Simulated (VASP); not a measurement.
# BeH2 (C2/c) in VASP: relaxation of cell and atoms with PBE

Aim: the relaxation of cell and atoms of BeH2 with PBE.

Everything below comes from runs of VASP 6.6.1. Logs are shortened: lines on timing, memory, paths and dates and some standing lists are left out, and cuts for length are marked.

## (1) The cell of the first run

The structure is monoclinic, space group C2/c (No. 15). The conventional cell has a = 4.957 Å, b = 4.278 Å, c = 4.298 Å, α = 90.00°, β = 119.14°, γ = 90.00°. Be (site symmetry -1) has 4 H at 1.68 Å within 2.2 Å. H (site symmetry 1) has 2 Be at 1.68 Å and 2 H at 1.71 Å within 2.2 Å.

The cell was generated, and may not be a known phase.

## (2) Relaxation of cell and atoms, PBE

Input file INCAR:

```
  PREC = Accurate
  ENCUT = 1230
  EDIFF = 1E-7
  ISMEAR = 0
  SIGMA = 0.15
  LREAL = False
  LASPH = True
  NELM = 120
  ALGO = Normal
  ISIF = 3
  LWAVE = False
  LCHARG = False
  GGA = PE
  IBRION = 2
  NSW = 36
  EDIFFG = -0.08
  GGA_COMPAT = False
  NELMIN = 4
```

Input file KPOINTS:

```
regular mesh
0
Gamma
  4 4 3
```

Input file POSCAR:

```
BeH2
1.0
    2.4784253000     -2.1388451600      0.0000000000
    2.4784253000      2.1388451600      0.0000000000
   -2.0927792300      0.0000000000      3.7544872300
Be H
2 4
Direct
    0.0000000000      0.5000000000      0.5000000000
    0.5000000000      0.0000000000      0.0000000000
    0.5800316900      0.8107200900      0.3335585600
    0.1892799100      0.4199683100      0.1664414400
    0.8107200900      0.5800316900      0.8335585600
    0.4199683100      0.1892799100      0.6664414400
```

Potentials or basis: VASP PAW PBE potentials, release 64 (Be, H_h).

On the command line:

```console
> cat potpaw_PBE.64/Be/POTCAR potpaw_PBE.64/H_h/POTCAR > POTCAR
> mpirun -np 1 vasp_std > vasp.out
```

OUTCAR:

```text
PREC = Accurate
   ENCUT = 1230
   EDIFF = 1E-7
   ISMEAR = 0
   LREAL = False
   LASPH = True
   NELM = 120
   ISIF = 3
   GGA = PE
   IBRION = 2
   NSW = 36
   EDIFFG = -0.08
   NELMIN = 4

 ion  position               nearest neighbor table
   1  0.000  0.500  0.500-   2 2.36   2 2.36
   2  0.500  0.000  0.000-   1 2.36   1 2.36
   3  0.580  0.811  0.334-
   4  0.189  0.420  0.166-
   5  0.811  0.580  0.834-
   6  0.420  0.189  0.666-

  LATTYP: Found a base centered monoclinic cell.
 ALAT       =     4.9568506000
 B/A-ratio  =     0.8629855255
 C/A-ratio  =     0.8671554610
 COS(beta)  =    -0.4868785298

  Lattice vectors:

 A1 = (   2.4784253000,  -2.1388451600,   0.0000000000)
 A2 = (   2.4784253000,   2.1388451600,   0.0000000000)
 A3 = (  -2.0927792300,   0.0000000000,   3.7544872300)

Analysis of symmetry for initial positions (statically):
=====================================================================
 Subroutine PRICEL returns:
 Original cell was already a primitive cell.

 Routine SETGRP: Setting up the symmetry group for a
 base centered monoclinic supercell.

 Subroutine GETGRP returns: Found  4 space group operations
 (whereof  2 operations were pure point group operations)
 out of a pool of  4 trial point group operations.

The static configuration has the point symmetry S_2 .
 The point group associated with its full space group is C_2h.

Analysis of symmetry for dynamics (positions and initial velocities):
=====================================================================
 Subroutine PRICEL returns:
 Original cell was already a primitive cell.

 Routine SETGRP: Setting up the symmetry group for a
 base centered monoclinic supercell.

 Subroutine GETGRP returns: Found  4 space group operations
 (whereof  2 operations were pure point group operations)
 out of a pool of  4 trial point group operations.

The dynamic configuration has the point symmetry S_2 .
 The point group associated with its full space group is C_2h.

 Subroutine INISYM returns: Found  4 space group operations
 (whereof  2 operations are pure point group operations),
 and found     1 'primitive' translations

----------------------------------------------------------------------------------------

                                     Primitive cell

  volume of cell :      39.8048

  direct lattice vectors                    reciprocal lattice vectors
     2.478425300 -2.138845160  0.000000000     0.201741001 -0.233771013  0.112451941
     2.478425300  2.138845160  0.000000000     0.201741001  0.233771013  0.112451941
    -2.092779230  0.000000000  3.754487230     0.000000000  0.000000000  0.266347956

  length of vectors
     3.273721214  3.273721214  4.298360067     0.328624036  0.328624036  0.266347956

  position of ions in fractional coordinates (direct lattice)
     1.000000000  0.500000000  0.500000000
     0.500000000  1.000000000  0.000000000
     0.580031690  0.810720090  0.333558560
     0.189279910  0.419968310  0.166441440
     0.810720090  0.580031690  0.833558560
     0.419968310  0.189279910  0.666441440

  ion indices of the primitive-cell ions
   primitive index   ion index
                 1           1
                 2           2
                 3           3
                 4           4
                 5           5
                 6           6

----------------------------------------------------------------------------------------

 KPOINTS: regular mesh

Automatic generation of k-mesh.
 Grid dimensions read from file:
 generate k-points for:    4    4    3

 Generating k-lattice:

  Cartesian coordinates                     Fractional coordinates (reciprocal lattice)
     0.050435250 -0.058442753  0.028112985     0.250000000 -0.000000000  0.000000000
     0.050435250  0.058442753  0.028112985    -0.000000000  0.250000000  0.000000000
     0.000000000  0.000000000  0.088782652     0.000000000  0.000000000  0.333333333

  Length of vectors
     0.082156009  0.082156009  0.088782652

  Shift w.r.t. Gamma in fractional coordinates (k-lattice)
     0.000000000  0.000000000  0.000000000

 Subroutine IBZKPT returns following result:
 ===========================================

 Found     17 irreducible k-points:

 Following reciprocal coordinates:
            Coordinates               Weight
  0.000000  0.000000  0.000000      1.000000
  0.250000 -0.000000  0.000000      4.000000
  0.500000 -0.000000  0.000000      2.000000
  0.250000  0.250000  0.000000      2.000000
  0.500000  0.250000 -0.000000      4.000000
 -0.250000  0.250000  0.000000      2.000000
[... 9 lines left out ...]
 -0.250000  0.500000  0.333333      4.000000
 -0.250000 -0.250000  0.333333      2.000000
   k-points           NKPTS =     17   k-points in BZ     NKDIM =     17   number of bands    NBANDS=      8
   number of dos      NEDOS =    301   number of ions     NIONS =      6
   total plane-waves  NPLWV =  80000
   dimension x,y,z NGX =    40 NGY =   40 NGZ =   50
   dimension x,y,z NGXF=    80 NGYF=   80 NGZF=  100
   ions per type =               2   4
   NGX,Y,Z   is equivalent  to a cutoff of  20.31, 20.31, 19.34 a.u.
   NGXF,Y,Z  is equivalent  to a cutoff of  40.63, 40.63, 38.68 a.u.
 SYSTEM =  unknown system
   PREC   = accura    normal or accurate (medium, high low for compatibility)
   ISTART =      0    job   : 0-new  1-cont  2-samecut
   ICHARG =      2    charge: 1-file 2-atom 10-const
   ISPIN  =      1    spin polarized calculation?
   LNONCOLLINEAR =      F non collinear calculations
   LSORBIT =      F    spin-orbit coupling
   LASPH  =      T    aspherical Exc in radial PAW
   ENCUT  = 1230.0 eV  90.40 Ry    9.51 a.u.   9.36  9.36 12.29*2*pi/ulx,y,z
   NELM   =    120;   NELMIN=  4; NELMDL= -5     # of ELM steps
   EDIFF  = 0.1E-06   stopping-criterion for ELM
   LREAL  =      F    real-space projection
   EDIFFG = -.8E-01   stopping-criterion for IOM
   NSW    =     36    number of steps for IOM
   IBRION =      2    ionic relax: 0-MD 1-quasi-New 2-CG
   NFREE  =      1    steps in history (QN), initial steepest desc. (CG)
   ISIF   =      3    stress and relaxation
   ISYM   =      2    0-nonsym 1-usesym 2-fastsym
   POTIM  = 0.5000    time-step for ionic-motion
   TEBEG  =    0.0;   TEEND  =   0.0 temperature during run
   PSTRESS=    0.0 pullay stress
   NELECT =       8.0000    total number of electrons
   NUPDOWN=      -1.0000    fix difference up-down
   EMIN   =  10.00;   EMAX   =-10.00  energy-range for DOS
   EFERMI =   0.00;   METHOD = LEGACY
   ISMEAR =     0;   SIGMA  =   0.15  broadening in eV -4-tet -1-fermi 0-gaus
   EFERMI_NEDOS =   21; number of points for ismear=-14 and -15
   IALGO  =     38    algorithm
   IMIX   =      4    mixing-type and parameters
     AMIX     =   0.40;   BMIX     =  1.00
     AMIX_MAG =   1.60;   BMIX_MAG =  1.00
  volume/ion in A,a.u.               =       6.63        44.77
  Fermi-wavevector in a.u.,A,eV,Ry     =   0.958943  1.812140 12.511538  0.919572
  Thomas-Fermi vector in A             =   2.088095
   LORBIT       =      0    0 simple, 1 ext, 2 COOP (PROOUT), +10 PAW based schemes
   GGA     = PE    functional components
   LHFCALC =     F    Hartree Fock is set to
   AEXX    =    0.0000 exact exchange contribution
   IVDW    =     0    specifies the selected vdW correction
   LEPSILON=     F    determine dielectric tensor
   LRPA    =     F    only Hartree local field effects (RPA)
 conjugate gradient relaxation of ions
 non-spin polarized calculation
 Gauss-broadening in eV      SIGMA  =   0.15
  energy-cutoff  :     1230.00
  volume of cell :       39.80
 maximum number of plane-waves:      3917
 NGX is ok and might be reduce to    40
   NGX = 19   NGY = 19   NGZ = 25

--------------------------------------- Ionic step        1  -------------------------------------------

 number of electron       8.0000000 magnetization

 Free energy of the ion-electron system (eV)
  ---------------------------------------------------
  ext. energy  EPLUGINS =         0.00000000
  ---------------------------------------------------
  free energy    TOTEN  =       -17.29185993 eV

  energy without entropy =      -17.27769711  energy(sigma->0) =      -17.28477852

------------------------ aborting loop because EDIFF is reached ----------------------------------------

  FORCE on cell =-STRESS in cart. coord.  units (eV):
  Direction    XX          YY          ZZ          XY          YZ          ZX
  --------------------------------------------------------------------------------------
  -------------------------------------------------------------------------------------
  Total       -2.1201062     -3.7142569     -1.7900290      0.0000000      0.0000000      3.1055556
  in kB      -85.3360223   -149.5018996    -72.0501421      0.0000000      0.0000000    125.0011707
  external PRESSURE =    -102.2960213 kB  Pullay stress =       0.0000000 kB
[... 101 lines left out ...]
  FREE ENERGIE OF THE ION-ELECTRON SYSTEM (eV)
  ---------------------------------------------------
  free  energy   TOTEN  =       -18.1394125235 eV

  energy  without entropy=      -18.1256802159  energy(sigma->0) =      -18.13254637

 E-fermi :   3.1622     XC(G=0):  -9.4631

 val. band max:        2.4053040068   @ k =   0.5000   0.2500   0.3333
 cond. band min:       3.2336949893   @ k =  -0.2500   0.0000   0.3333
 fundamental gap:      0.8283909825
 Fermi energy:         3.1621544158

 k-point     1 :       0.0000    0.0000    0.0000
  band No.  band energies     occupation
      1      -8.4813      2.00000
      2      -3.0358      2.00000
      3       0.8007      2.00000
      4       1.5320      2.00000
      5       8.3485      0.00000
      6       8.3719      0.00000
      7       9.2180      0.00000
      8      11.2459      0.00000
[... 166 lines left out ...]
 k-point    17 :      -0.2500   -0.2500    0.3333
  band No.  band energies     occupation
      1      -6.7698      2.00000
      2      -2.1563      2.00000
      3      -1.1580      2.00000
      4       1.1760      2.00000
      5       4.1334      0.00000
      6       6.7293      0.00000
      7       7.2091      0.00000
      8      10.7593      0.00000

[... ionic steps 4 to 29 ...]

--------------------------------------- Ionic step       30  -------------------------------------------

 number of electron       8.0000000 magnetization

------------------------ aborting loop because EDIFF is reached ----------------------------------------

  FORCE on cell =-STRESS in cart. coord.  units (eV):
  Direction    XX          YY          ZZ          XY          YZ          ZX
  --------------------------------------------------------------------------------------
  -------------------------------------------------------------------------------------
  Total        0.6868688      0.0357437     -0.0743286      0.0000000      0.0000000     -0.3219857
  in kB       29.2512462      1.5221964     -3.1653856      0.0000000      0.0000000    -13.7121995
  external PRESSURE =       9.2026857 kB  Pullay stress =       0.0000000 kB
[... 65 lines left out ...]
  energy  without entropy=      -19.2956307479  energy(sigma->0) =      -19.29843952

--------------------------------------- Ionic step       32  -------------------------------------------

 number of electron       8.0000000 magnetization

 Free energy of the ion-electron system (eV)
  ---------------------------------------------------
  ext. energy  EPLUGINS =         0.00000000
  ---------------------------------------------------
  free energy    TOTEN  =       -19.30770780 eV

  energy without entropy =      -19.30209025  energy(sigma->0) =      -19.30489903

 E-fermi :   2.5124     XC(G=0):  -9.1722

 val. band max:        1.8778651383   @ k =   0.5000   0.2500   0.3333
 cond. band min:       2.5838989326   @ k =  -0.2500   0.0000   0.3333
 fundamental gap:      0.7060337942
 Fermi energy:         2.5123584917

 k-point     1 :       0.0000    0.0000    0.0000
  band No.  band energies     occupation
      1      -8.4778      2.00000
      2      -3.5045      2.00000
      3       0.2567      2.00000
      4       1.0275      2.00000
      5       7.4748      0.00000
      6       7.6150      0.00000
      7       8.5853      0.00000
      8      10.4873      0.00000
[... 207 lines left out ...]
  FREE ENERGIE OF THE ION-ELECTRON SYSTEM (eV)
  ---------------------------------------------------
  free  energy   TOTEN  =       -19.3077078030 eV

  energy  without entropy=      -19.3020902536  energy(sigma->0) =      -19.30489903

 reached required accuracy - stopping structural energy minimisation
```

Wall time 6 min (1 thread of Intel Xeon Platinum 8259CL at 2.50GHz (Skylake/Cascade Lake), shared host); peak memory 0.29 GiB.

What came out:

* Free energy: -19.3077 eV
* Relaxed volume: 6.35 Å³/atom
* Relaxed cell: a = 3.081 Å, b = 3.081 Å, c = 4.940 Å, α = 113.89°, β = 113.89°, γ = 91.83°
* Space group after relaxing (to 0.1 Å): C2/c (No. 15)
* Energy gained by relaxing: 336.0 meV/atom
* Ionic steps: 32
* Pressure after relaxing: 0.5 GPa
* Largest force after relaxing: 0.023 eV/Å
* Band gap on the k mesh: zero (bands 4 and 5 overlap by 1.34 eV)

Forces in eV/Å, atoms in the order of the input:
```
Be   0.000  0.000  0.000
Be   0.000  0.000  0.000
H   -0.020  0.010  0.005
H    0.020  0.010 -0.005
H   -0.020 -0.010  0.005
H    0.020 -0.010 -0.005
```

The path:
| step | energy change (eV) | largest force (eV/Å) | pressure (GPa) | volume (Å³) |
| --- | --- | --- | --- | --- |
| 1 | 0.0000 | 1.1766 | -10.23 | 39.80 |
| 2 | -0.5180 | 0.9995 | -5.39 | 37.39 |
| 3 | -0.8476 | 0.6072 | 4.68 | 34.36 |
| 4 | -0.8523 | 0.5280 | 7.62 | 33.72 |
| 5 | -1.0255 | 0.5077 | 6.70 | 34.67 |
| 6 | -1.4231 | 0.3741 | 2.98 | 37.54 |
| 7 | -1.1622 | 0.4588 | -5.85 | 43.36 |
| 8 | -1.4929 | 0.2319 | 0.00 | 39.30 |
| 9 | -1.5459 | 0.1718 | -1.80 | 39.68 |
| 10 | -1.5488 | 0.1778 | -2.25 | 39.78 |
| 11 | -1.5855 | 0.1686 | -0.28 | 38.49 |
| 12 | -1.5970 | 0.1965 | 1.73 | 37.40 |
| 13 | -1.6229 | 0.1922 | 1.51 | 37.14 |
| 14 | -1.6830 | 0.2017 | 1.24 | 36.31 |
| 15 | -1.6195 | 0.5014 | 3.87 | 34.41 |
| 16 | -1.6930 | 0.2373 | 1.75 | 35.66 |
| 17 | -1.7296 | 0.2067 | -0.10 | 36.14 |
| 18 | -1.7538 | 0.2005 | -2.86 | 36.94 |
| 19 | -1.7847 | 0.0833 | -1.33 | 36.43 |
| 20 | -1.8129 | 0.2879 | 2.45 | 35.43 |
| 21 | -1.8247 | 0.3061 | 2.84 | 35.32 |
| 22 | -1.8594 | 0.3456 | 4.16 | 34.98 |
| 23 | -1.8806 | 0.3624 | 7.68 | 34.26 |
| 24 | -1.9094 | 0.2501 | 6.95 | 34.54 |
| 25 | -1.9132 | 0.2200 | 6.55 | 34.78 |
| 26 | -1.9462 | 0.2088 | 4.77 | 35.34 |
| 27 | -1.9878 | 0.2255 | 0.27 | 36.94 |
| 28 | -1.9881 | 0.2286 | -0.02 | 37.06 |
| 29 | -1.9965 | 0.1641 | 0.20 | 37.20 |
| 30 | -2.0092 | 0.0349 | 0.92 | 37.62 |
| 31 | -2.0094 | 0.0657 | 1.04 | 37.69 |
| 32 | -2.0158 | 0.0228 | 0.51 | 38.11 |

Final structure:
```
Be H
1.0
     2.12619   -2.21304   -0.27232
     2.12619    2.21304   -0.27232
    -2.34144    0.00000    4.34983
Be H
2 4
Cartesian
  -0.1076 1.1065 2.0388
  1.0631 -1.1065 -0.1362
  0.5917 -1.3290 1.2889
  2.4900 -1.3290 0.3414
  -0.5790 1.3290 3.4638
  1.3193 1.3290 2.5163
```

Levels at points of the mesh, in eV from the Fermi level:
```tsv
k point	band 1	band 2	band 3	band 4	band 5	band 6	band 7	band 8
(0.00, 0.00, 0.00)	-10.99	-6.02	-2.26	-1.48	4.96	5.10	6.07	7.97
(0.50, 0.00, 0.00)	-7.55	-6.92	-4.92	-4.43	4.97	5.14	7.19	7.87
(0.50, 0.50, 0.00)	-5.95	-5.95	-4.85	-1.66	-1.27	1.67	4.01	5.62
```

Caveat: the k points lie up to 0.57 Å⁻¹ apart in the final cell, too coarse for converged energies and pressures of a metal.

The gap in the log of VASP goes by the Fermi energy; the results here count the filled bands.